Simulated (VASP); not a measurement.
# BiO (Pm-3m) in VASP: further runs

BiO is run at these levels: PBEsol; tasks: single point.

Program: VASP 6.6.1. These are calculated values, not measurements. Logs are shortened: lines on timing, memory, paths and dates and some standing lists are left out, and cuts for length are marked.

## (1) The cell of the first run

Symmetry: Pm-3m, No. 221, cubic system. The conventional cell has a = 3.173 Å, b = 3.173 Å, c = 3.173 Å, α = 90.00°, β = 90.00°, γ = 90.00°. Within 3.6 Å of Bi (site symmetry m-3m) lie 8 O at 2.75 Å and 6 Bi at 3.17 Å. O (site symmetry m-3m) has 8 Bi at 2.75 Å and 6 O at 3.17 Å within 3.6 Å.

## (2) Single point, PBEsol (15.98 Å³/atom)

Contents of INCAR:

```
PREC = Accurate ; ENCUT = 600
EDIFF = 1E-6 ; ISMEAR = 0
SIGMA = 0.05 ; LREAL = F
LASPH = T ; NELM = 120
ALGO = Normal ; ISIF = 2
LWAVE = F ; LCHARG = T
GGA = PS ; LELF = T
LVHAR = T ; NBANDS = 18
GGA_COMPAT = F
```

Contents of KPOINTS:

```
regular mesh
0
Gamma
  12 12 12
```

Contents of POSCAR:

```
BiO
1.0
    3.1731887269      0.0000000000      0.0000000000
    0.0000000000      3.1731887269      0.0000000000
    0.0000000000      0.0000000000      3.1731887269
Bi O
1 1
Direct
    0.0000000000      0.0000000000      0.0000000000
    0.5000000000      0.5000000000      0.5000000000
```

Potentials or basis: VASP PAW PBE potentials, release 64 (Bi_d, O).

Launch:

```console
cat potpaw_PBE.64/Bi_d/POTCAR potpaw_PBE.64/O/POTCAR > POTCAR
mpirun -np 1 vasp_std > vasp.out
```

OUTCAR:

```text
PREC = Accurate
   ENCUT = 600
   EDIFF = 1E-6
   ISMEAR = 0
   LREAL = F
   LASPH = T
   NELM = 120
   ISIF = 2
   GGA = PS

 ion  position               nearest neighbor table
   1  0.000  0.000  0.000-   2 2.75   2 2.75   2 2.75   2 2.75   2 2.75   2 2.75   2 2.75   2 2.75

   2  0.500  0.500  0.500-   1 2.75   1 2.75   1 2.75   1 2.75   1 2.75   1 2.75   1 2.75   1 2.75

  LATTYP: Found a simple cubic cell.
 ALAT       =     3.1731887269

  Lattice vectors:

 A1 = (   3.1731887269,   0.0000000000,   0.0000000000)
 A2 = (   0.0000000000,   3.1731887269,   0.0000000000)
 A3 = (   0.0000000000,   0.0000000000,   3.1731887269)

Analysis of symmetry for initial positions (statically):
=====================================================================
 Subroutine PRICEL returns:
 Original cell was already a primitive cell.

 Routine SETGRP: Setting up the symmetry group for a
 simple cubic supercell.

 Subroutine GETGRP returns: Found 48 space group operations
 (whereof 48 operations were pure point group operations)
 out of a pool of 48 trial point group operations.

The static configuration has the point symmetry O_h .

Analysis of symmetry for dynamics (positions and initial velocities):
=====================================================================
 Subroutine PRICEL returns:
 Original cell was already a primitive cell.

 Routine SETGRP: Setting up the symmetry group for a
 simple cubic supercell.

 Subroutine GETGRP returns: Found 48 space group operations
 (whereof 48 operations were pure point group operations)
 out of a pool of 48 trial point group operations.

The dynamic configuration has the point symmetry O_h .

 Subroutine INISYM returns: Found 48 space group operations
 (whereof 48 operations are pure point group operations),
 and found     1 'primitive' translations

----------------------------------------------------------------------------------------

                                     Primitive cell

  volume of cell :      31.9512

  direct lattice vectors                    reciprocal lattice vectors
     3.173188727  0.000000000  0.000000000     0.315140411  0.000000000  0.000000000
     0.000000000  3.173188727  0.000000000     0.000000000  0.315140411  0.000000000
     0.000000000  0.000000000  3.173188727     0.000000000  0.000000000  0.315140411

  length of vectors
     3.173188727  3.173188727  3.173188727     0.315140411  0.315140411  0.315140411

  position of ions in fractional coordinates (direct lattice)
     0.000000000  0.000000000  0.000000000
     0.500000000  0.500000000  0.500000000

  ion indices of the primitive-cell ions
   primitive index   ion index
                 1           1
                 2           2

----------------------------------------------------------------------------------------

 KPOINTS: regular mesh

Automatic generation of k-mesh.
 Grid dimensions read from file:
 generate k-points for:   12   12   12

 Generating k-lattice:

  Cartesian coordinates                     Fractional coordinates (reciprocal lattice)
     0.026261701  0.000000000  0.000000000     0.083333333  0.000000000  0.000000000
     0.000000000  0.026261701  0.000000000     0.000000000  0.083333333  0.000000000
     0.000000000  0.000000000  0.026261701     0.000000000  0.000000000  0.083333333

  Length of vectors
     0.026261701  0.026261701  0.026261701

  Shift w.r.t. Gamma in fractional coordinates (k-lattice)
     0.000000000  0.000000000  0.000000000

 Subroutine IBZKPT returns following result:
 ===========================================

 Found     84 irreducible k-points:

 Following reciprocal coordinates:
            Coordinates               Weight
  0.000000  0.000000  0.000000      1.000000
  0.083333  0.000000  0.000000      6.000000
  0.166667  0.000000  0.000000      6.000000
  0.250000  0.000000  0.000000      6.000000
  0.333333  0.000000  0.000000      6.000000
  0.416667  0.000000  0.000000      6.000000
[... 16 lines left out ...]
  0.333333  0.333333  0.000000     12.000000
  0.416667  0.333333  0.000000     24.000000
 [... further k-points ...]
   k-points           NKPTS =     84   k-points in BZ     NKDIM =     84   number of bands    NBANDS=     18
   number of dos      NEDOS =    301   number of ions     NIONS =      2
   total plane-waves  NPLWV =  21952
   dimension x,y,z NGX =    28 NGY =   28 NGZ =   28
   dimension x,y,z NGXF=    56 NGYF=   56 NGZF=   56
   ions per type =               1   1
   NGX,Y,Z   is equivalent  to a cutoff of  14.67, 14.67, 14.67 a.u.
   NGXF,Y,Z  is equivalent  to a cutoff of  29.34, 29.34, 29.34 a.u.
 SYSTEM =  unknown system
   PREC   = accura    normal or accurate (medium, high low for compatibility)
   ISTART =      0    job   : 0-new  1-cont  2-samecut
   ICHARG =      2    charge: 1-file 2-atom 10-const
   ISPIN  =      1    spin polarized calculation?
   LNONCOLLINEAR =      F non collinear calculations
   LSORBIT =      F    spin-orbit coupling
   LASPH  =      T    aspherical Exc in radial PAW
   ENCUT  =  600.0 eV  44.10 Ry    6.64 a.u.   6.34  6.34  6.34*2*pi/ulx,y,z
   NELM   =    120;   NELMIN=  2; NELMDL= -5     # of ELM steps
   EDIFF  = 0.1E-05   stopping-criterion for ELM
   LREAL  =      F    real-space projection
   EDIFFG = 0.1E-04   stopping-criterion for IOM
   NSW    =      0    number of steps for IOM
   IBRION =     -1    ionic relax: 0-MD 1-quasi-New 2-CG
   NFREE  =      0    steps in history (QN), initial steepest desc. (CG)
   ISIF   =      2    stress and relaxation
   ISYM   =      2    0-nonsym 1-usesym 2-fastsym
   POTIM  = 0.5000    time-step for ionic-motion
   TEBEG  =    0.0;   TEEND  =   0.0 temperature during run
   PSTRESS=    0.0 pullay stress
   NELECT =      21.0000    total number of electrons
   NUPDOWN=      -1.0000    fix difference up-down
   EMIN   =  10.00;   EMAX   =-10.00  energy-range for DOS
   EFERMI =   0.00;   METHOD = LEGACY
   ISMEAR =     0;   SIGMA  =   0.05  broadening in eV -4-tet -1-fermi 0-gaus
   EFERMI_NEDOS =   21; number of points for ismear=-14 and -15
   IALGO  =     38    algorithm
   IMIX   =      4    mixing-type and parameters
     AMIX     =   0.40;   BMIX     =  1.00
     AMIX_MAG =   1.60;   BMIX_MAG =  1.00
  volume/ion in A,a.u.               =      15.98       107.81
  Fermi-wavevector in a.u.,A,eV,Ry     =   1.423373  2.689785 27.565273  2.025990
  Thomas-Fermi vector in A             =   2.543977
   LORBIT       =      0    0 simple, 1 ext, 2 COOP (PROOUT), +10 PAW based schemes
   GGA     = PS    functional components
   LHFCALC =     F    Hartree Fock is set to
   AEXX    =    0.0000 exact exchange contribution
   IVDW    =     0    specifies the selected vdW correction
   LEPSILON=     F    determine dielectric tensor
   LRPA    =     F    only Hartree local field effects (RPA)
 non-spin polarized calculation
 Gauss-broadening in eV      SIGMA  =   0.05
  energy-cutoff  :      600.00
  volume of cell :       31.95
 maximum number of plane-waves:      1081
 NGX is ok and might be reduce to    28

 number of electron      21.0000002 magnetization

 Free energy of the ion-electron system (eV)
  ---------------------------------------------------
  ext. energy  EPLUGINS =         0.00000000
  ---------------------------------------------------
  free energy    TOTEN  =       -10.12609346 eV

  energy without entropy =      -10.12490606  energy(sigma->0) =      -10.12549976

 E-fermi :   9.3305     XC(G=0): -11.7975

 val. band max:        9.3152434269   @ k =   0.4167   0.2500   0.0833
 cond. band min:       9.3790268094   @ k =   0.5000   0.5000   0.2500
 fundamental gap:      0.0637833825
 Fermi energy:         9.3305354013

 k-point     1 :       0.0000    0.0000    0.0000
  band No.  band energies     occupation
      1     -14.5105      2.00000
      2     -14.5105      2.00000
      3     -14.0666      2.00000
      4     -14.0666      2.00000
      5     -14.0666      2.00000
      6      -9.7241      2.00000
[... 10 lines left out ...]
     17      25.8179      0.00000
     18      25.8179      0.00000

 k-point     2 :       0.0833    0.0000    0.0000
  band No.  band energies     occupation
      1     -14.5093      2.00000
      2     -14.4885      2.00000
      3     -14.0742      2.00000
      4     -14.0742      2.00000
      5     -14.0660      2.00000
      6      -9.6679      2.00000
[... 10 lines left out ...]
     17      25.1014      0.00000
     18      25.6077      0.00000

 k-point     3 :       0.1667    0.0000    0.0000
  band No.  band energies     occupation
      1     -14.5059      2.00000
      2     -14.4283      2.00000
      3     -14.0948      2.00000
      4     -14.0948      2.00000
      5     -14.0643      2.00000
      6      -9.5072      2.00000
[... 10 lines left out ...]
     17      25.2361      0.00000
     18      25.2379      0.00000

 k-point     4 :       0.2500    0.0000    0.0000
  band No.  band energies     occupation
      1     -14.5013      2.00000
      2     -14.3463      2.00000
      3     -14.1227      2.00000
      4     -14.1227      2.00000
      5     -14.0620      2.00000
      6      -9.2685      2.00000
[... 10 lines left out ...]
     17      25.0318      0.00000
     18      25.0318      0.00000

 k-point     5 :       0.3333    0.0000    0.0000
  band No.  band energies     occupation
      1     -14.4967      2.00000
      2     -14.2644      2.00000
      3     -14.1505      2.00000
      4     -14.1505      2.00000
      5     -14.0596      2.00000
      6      -9.0022      2.00000
[... 10 lines left out ...]
     17      25.0897      0.00000
     18      25.0897      0.00000

 k-point     6 :       0.4167    0.0000    0.0000
  band No.  band energies     occupation
      1     -14.4933      2.00000
      2     -14.2046      2.00000
      3     -14.1707      2.00000
      4     -14.1707      2.00000
      5     -14.0579      2.00000
      6      -8.7849      2.00000
[... 10 lines left out ...]
     17      24.9009      0.00000
     18      25.3241      0.00000

 k-point     7 :       0.5000    0.0000    0.0000
  band No.  band energies     occupation
      1     -14.4920      2.00000
      2     -14.1827      2.00000
      3     -14.1781      2.00000
      4     -14.1781      2.00000
      5     -14.0573      2.00000
      6      -8.6996      2.00000
[... 10 lines left out ...]
     17      24.1266      0.00000
     18      25.4714      0.00000

 k-point     8 :       0.0833    0.0833    0.0000
  band No.  band energies     occupation
      1     -14.4977      2.00000
      2     -14.4766      2.00000
      3     -14.0823      2.00000
      4     -14.0741      2.00000
      5     -14.0730      2.00000
      6      -9.6122      2.00000
[... 10 lines left out ...]
     17      24.6354      0.00000
     18      25.4186      0.00000
[... 229 lines left out ...]
     17      23.9826      0.00000
     18      24.3883      0.00000

 k-point    20 :       0.3333    0.2500    0.0000
  band No.  band energies     occupation
      1     -14.4021      2.00000
      2     -14.2438      2.00000
      3     -14.1745      2.00000
      4     -14.1431      2.00000
      5     -14.1127      2.00000
      6      -8.6504      2.00000
[... 10 lines left out ...]
     17      23.8272      0.00000
     18      24.8563      0.00000

 k-point    21 :       0.4167    0.2500    0.0000
  band No.  band energies     occupation
      1     -14.3937      2.00000
      2     -14.2723      2.00000
      3     -14.1625      2.00000
      4     -14.1166      2.00000
      5     -14.1104      2.00000
      6      -8.4775      2.00000
[... 10 lines left out ...]
     17      23.9308      0.00000
     18      25.0772      0.00000

 k-point    22 :       0.5000    0.2500    0.0000
  band No.  band energies     occupation
      1     -14.3911      2.00000
      2     -14.2826      2.00000
      3     -14.1696      2.00000
      4     -14.1095      2.00000
      5     -14.0949      2.00000
      6      -8.4115      2.00000
[... 10 lines left out ...]
     17      24.0687      0.00000
     18      24.9792      0.00000

 k-point    23 :       0.3333    0.3333    0.0000
  band No.  band energies     occupation
      1     -14.3761      2.00000
      2     -14.2887      2.00000
      3     -14.1408      2.00000
      4     -14.1375      2.00000
      5     -14.1079      2.00000
      6      -8.4613      2.00000
[... 10 lines left out ...]
     17      23.6093      0.00000
     18      24.6648      0.00000

 k-point    24 :       0.4167    0.3333    0.0000
  band No.  band energies     occupation
      1     -14.3626      2.00000
      2     -14.3211      2.00000
      3     -14.1584      2.00000
      4     -14.1363      2.00000
      5     -14.0533      2.00000
      6      -8.3163      2.00000
[... 10 lines left out ...]
     17      23.4641      0.00000
     18      24.3503      0.00000

 [... further k-points ...]
[... 5 lines left out ...]
  --------------------------------------------------------------------------------------
  -------------------------------------------------------------------------------------
  Total       -0.0623445     -0.0623445     -0.0623445      0.0000000     -0.0000000      0.0000000
  in kB       -3.1262299     -3.1262299     -3.1262299      0.0000000     -0.0000000      0.0000000
  external PRESSURE =      -3.1262299 kB  Pullay stress =       0.0000000 kB

 VOLUME and BASIS-vectors are now :
 -----------------------------------------------------------------------------
  energy-cutoff  :      600.00
  volume of cell :       31.95
      direct lattice vectors                 reciprocal lattice vectors
     3.173188727  0.000000000  0.000000000     0.315140411  0.000000000  0.000000000
     0.000000000  3.173188727  0.000000000     0.000000000  0.315140411  0.000000000
     0.000000000  0.000000000  3.173188727     0.000000000  0.000000000  0.315140411

 POSITION                                       TOTAL-FORCE (eV/Angst)
 -----------------------------------------------------------------------------------
      0.00000      0.00000      0.00000         0.000000      0.000000      0.000000
      1.58659      1.58659      1.58659         0.000000      0.000000      0.000000
 -----------------------------------------------------------------------------------
    total drift:                               -0.000000      0.000000      0.000000

  FREE ENERGIE OF THE ION-ELECTRON SYSTEM (eV)
  ---------------------------------------------------
  free  energy   TOTEN  =       -10.1260934636 eV

  energy  without entropy=      -10.1249060574  energy(sigma->0) =      -10.12549976
```

It took 37 s on 1 thread of Intel Xeon 8481C, shared host; peak memory 0.2 GiB.

What came out:

```yaml
Free_energy: -10.1261 eV
Pressure: -0.3 GPa
Band_gap_on_the_k_mesh: zero (an odd number of electrons rules out a gap without spin polarisation)
```

Caveat: the PAW data sets were made with another functional, which shifts forces and pressure a little; spin-orbit coupling is left out, which moves the levels of the heavy elements; an odd number of electrons without spin polarisation forces a metal; a magnetic or distorted state may lie lower.

## (3) Single point, PBEsol (13.56 Å³/atom)

This run uses another cell than the first one, of 13.56 Å³/atom.

Contents of INCAR:

```
SYSTEM = BiO
PREC     = Accurate       ! precision mode
ENCUT    = 600            ! plane-wave cutoff, eV
EDIFF    = 1E-6           ! SCF threshold, eV
ISMEAR   = 0              ! smearing method
SIGMA    = 0.05           ! smearing width, eV
LREAL    = .False.        ! projectors in reciprocal space
LASPH    = .True.         ! aspherical terms in the spheres
NELM     = 120            ! most SCF steps
ALGO     = Normal         ! electronic algorithm
ISIF     = 2              ! what is computed and relaxed
LWAVE    = .False.        ! write WAVECAR
LCHARG   = .True.         ! write CHGCAR
GGA      = PS             ! functional
LELF     = .True.         ! ELF
LVHAR    = .True.       
NBANDS   = 18             ! bands
GGA_COMPAT= .False.
```

Contents of KPOINTS:

```
regular mesh
0
Gamma
  12 12 12
  0 0 0
```

Contents of POSCAR:

```
BiO
1.0
    3.0042793644      0.0000000000      0.0000000000
    0.0000000000      3.0042793644      0.0000000000
    0.0000000000      0.0000000000      3.0042793644
Bi O
1 1
Direct
    0.0000000000      0.0000000000      0.0000000000
    0.5000000000      0.5000000000      0.5000000000
```

Potentials or basis: VASP PAW PBE potentials, release 64 (Bi_d, O).

Launch:

```console
cat potpaw_PBE.64/Bi_d/POTCAR potpaw_PBE.64/O/POTCAR > POTCAR
mpirun -np 1 vasp_std > vasp.out
```

Wall time 33 s (1 thread of Intel Xeon 8481C, shared host); peak memory 0.17 GiB.

It converged, with:

```yaml
Free_energy: -9.7535 eV
Pressure: 28.4 GPa
Band_gap_on_the_k_mesh: zero (an odd number of electrons rules out a gap without spin polarisation)
```

Levels at points of the mesh, in eV from the Fermi level:
| k point | band 6 | band 7 | band 8 | band 9 | band 10 | band 11 | band 12 | band 13 | band 14 | band 15 |
| --- | --- | --- | --- | --- | --- | --- | --- | --- | --- | --- |
| (0.00, 0.00, 0.00) | -20.77 | -11.78 | -4.51 | -4.51 | -4.51 | 6.65 | 6.65 | 6.65 | 7.14 | 7.14 |
| (0.50, 0.00, 0.00) | -19.24 | -13.78 | -3.47 | -3.33 | -3.33 | -1.84 | 5.20 | 5.20 | 8.47 | 11.04 |
| (0.50, 0.50, 0.00) | -18.19 | -10.19 | -8.25 | -8.25 | -3.32 | 1.79 | 1.79 | 7.90 | 8.65 | 14.40 |
| (0.50, 0.50, 0.50) | -18.22 | -7.11 | -5.09 | -5.09 | -5.09 | -2.85 | -2.85 | -2.85 | 12.12 | 12.12 |

Caveat: the cell stands under pressure; the PAW data sets were made with another functional, which shifts forces and pressure a little; spin-orbit coupling is left out, which moves the levels of the heavy elements; an odd number of electrons without spin polarisation forces a metal; a magnetic or distorted state may lie lower.

## (4) Single point, PBEsol

This run uses another cell than the first one, of 12.11 Å³/atom.

Contents of INCAR:

```
  PREC = Accurate
  ENCUT = 600
  EDIFF = 1E-6
  ISMEAR = 0
  SIGMA = 0.05
  LREAL = F
  LASPH = T
  NELM = 120
  ALGO = Normal
  ISIF = 2
  LWAVE = F
  LCHARG = T
  GGA = PS
  LELF = T
  LVHAR = T
  NBANDS = 18
  GGA_COMPAT = F
```

Contents of KPOINTS:

```
regular mesh
0
Gamma
  12 12 12
```

Contents of POSCAR:

```
BiO
1.0
    2.8929058998      0.0000000000      0.0000000000
    0.0000000000      2.8929058998      0.0000000000
    0.0000000000      0.0000000000      2.8929058998
Bi O
1 1
Direct
    0.0000000000      0.0000000000      0.0000000000
    0.5000000000      0.5000000000      0.5000000000
```

Launch:

```console
cat potpaw_PBE.64/Bi_d/POTCAR potpaw_PBE.64/O/POTCAR > POTCAR
mpirun -np 1 vasp_std > vasp.out
```

Wall time 17 s (1 thread of Intel Xeon 8481C, shared host); peak memory 0.17 GiB.

The run converged. Its results:

| Quantity | Value |
| --- | --- |
| Free energy | -8.9576 eV |
| Pressure | 61.6 GPa |
| Band gap on the k mesh | zero (an odd number of electrons rules out a gap without spin polarisation) |

Levels at points of the mesh, in eV from the Fermi level:
```
           k point  band 7  band 8  band 9  band 10  band 11  band 12  band 13  band 14
(0.00, 0.00, 0.00)  -11.86   -5.35   -5.35    -5.35     7.19     7.19     7.45     7.45
(0.50, 0.00, 0.00)  -14.77   -3.97   -3.97    -3.69    -1.88     5.54     5.54     7.86
(0.50, 0.50, 0.00)  -10.35   -9.52   -9.52    -4.02     1.87     1.87     8.24     9.91
(0.50, 0.50, 0.50)   -6.55   -5.92   -5.92    -5.92    -3.39    -3.39    -3.39    12.93
```

Caveat: the cell stands under pressure; the PAW data sets were made with another functional, which shifts forces and pressure a little; spin-orbit coupling is left out, which moves the levels of the heavy elements; an odd number of electrons without spin polarisation forces a metal; a magnetic or distorted state may lie lower.

## (5) Overview

```tsv
cell	gap on the mesh (eV)	pressure (GPa)
a = 3.173 Å, 2 atoms	none	-0.3
a = 3.004 Å, 2 atoms	none	28.4
a = 2.893 Å, 2 atoms	none	61.6
```

Alike in all rows: task single point; level PBEsol; potentials or basis VASP PAW PBE potentials, release 64 (Bi_d, O); no spin polarisation; k mesh 12 × 12 × 12; cutoff (eV) 600; smearing gaussian 0.05 eV.

Caveats: the PAW data sets were made with another functional, which shifts forces and pressure a little; spin-orbit coupling is left out, which moves the levels of the heavy elements; an odd number of electrons without spin polarisation forces a metal; a magnetic or distorted state may lie lower; the cell stands under pressure (at least some runs).

Absolute energies hang on the potentials; compare differences alone.

The gap in the log of VASP goes by the Fermi energy; the results here count the filled bands.